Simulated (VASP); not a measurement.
Runs of VASP 6.6.1 on TiO2. The structure is that of space group R-3m (No. 166), or close to it. The cells are those of the table. 

| cell | gap on the mesh (eV) | pressure (GPa) | largest force (eV/Å) |
| --- | --- | --- | --- |
| a = 5.329 Å, angles 33.7°, 3 atoms | 2.76 | -9.0 | 0.64 |
| a = 5.637 Å, angles 30.1°, 3 atoms | 3.07 | 3.6 | 0.74 |
| a = 4.894 Å, angles 39.6°, 3 atoms | (c) | -21.5 | 0.64 |
| a = 5.708 Å, angles 30.1°, 3 atoms | 2.96 | -2.7 | 1.25 |
| a = 5.839 Å, angles 28.4°, 3 atoms | (b) | 7.1 | 1.14 |
| a = 4.990 Å, angles 37.6°, 3 atoms | 2.34 | -15.1 | 0.34 |
| a = 4.928 Å, angles 37.6°, 3 atoms | 2.44 | (a) | 0.08 |
| a = 5.262 Å, angles 33.7°, 3 atoms | 2.88 | -3.4 | 0.16 |

Alike in all rows: task single point; level PBE+D3(BJ)+U; potentials or basis VASP PAW PBE potentials, release 64 (Ti_sv, O); no spin polarisation; Ti d U = 4.0 eV; k mesh 12 × 12 × 12; cutoff (eV) 520; smearing gaussian 0.05 eV.

**Question.** Fill in the values left out.

**Answer.** (a) -10.2; (b) 2.98; (c) 1.96.

Caveats: forces of over 1 eV/Å act on the atoms, so gaps and moduli don't describe the material at rest (at least some runs); the stress differs along the axes, from -11 to -5 GPa (at least some runs); the stress differs along the axes, from -8 to 9 GPa (at least some runs); the stress differs along the axes, from -32 to -0 GPa (at least some runs); the stress differs along the axes, from -12 to 2 GPa (at least some runs); the stress differs along the axes, from -12 to 17 GPa (at least some runs); the stress differs along the axes, from -23 to -0 GPa (at least some runs).

A k mesh can miss the band edges.

Cost: 8 timed runs behind this (PBE+D3(BJ)+U single point; inputs of 3 atoms) needed 3.7 to 13 min of wall time each (median 4.4 min), on one MPI rank of AMD EPYC 9R45 (Zen 5) or virtual AMD Turin. Launch command: `mpirun -np 1 vasp_std > vasp.out`. The hosts were shared, so the times are rough.
